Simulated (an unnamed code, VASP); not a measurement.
## Two plane-wave programs on LiF

```
CELL_PARAMETERS angstrom
0.00000 1.99487 1.99487
1.99487 0.00000 1.99487
1.99487 1.99487 0.00000
ATOMIC_POSITIONS crystal
Li 0.00000 0.00000 0.00000
F 0.50000 0.50000 0.50000
```

Alike in both runs: task single point; functional r2SCAN0; k mesh 8 × 8 × 8; no spin polarisation.

|  | VASP | unnamed code |
| --- | --- | --- |
| version | VASP 6.6.1 | unnamed code |
| potentials or method | VASP PAW PBE potentials, release 64 (Li_sv, F) | plane waves, PAW |
| plane-wave cutoff (eV) | 520 | 500 |
| occupations | gaussian, width 0.01 eV | fixed |
| valence electrons in the cell | 10 | 10 |

```tsv
	VASP	unnamed code	unnamed code less VASP
gap on the k mesh at the Fermi level (eV)	13.21	13.07	-0.136
```

VASP's potentials were made for PBE, not for r2SCAN0. The unnamed code's warnings: stress exchange threshold loose, stress scf threshold loose.

Noted on VASP's run: the cutoff is under 1.25 times that of the potentials, so the pressure is a little rough.

How long it took:

|  | VASP | unnamed code |
| --- | --- | --- |
| wall time | not given | 25 s |
| run on | 1 core | 2 threads |
| processor | AMD EPYC 7R43 (Zen 3) | not recorded |
| launch command | `mpirun -np 1 vasp_std > vasp.out` | `dft run input.yaml --threads 2 --pin off --max-ram 2211MiB --backend cpu --events-out ev --progress --plain --runs-dir out` |

Each run was timed once on a shared host, so it is rough. A time includes anything else that the run computed. The unnamed code was a development build. These times show the scale of the cost.
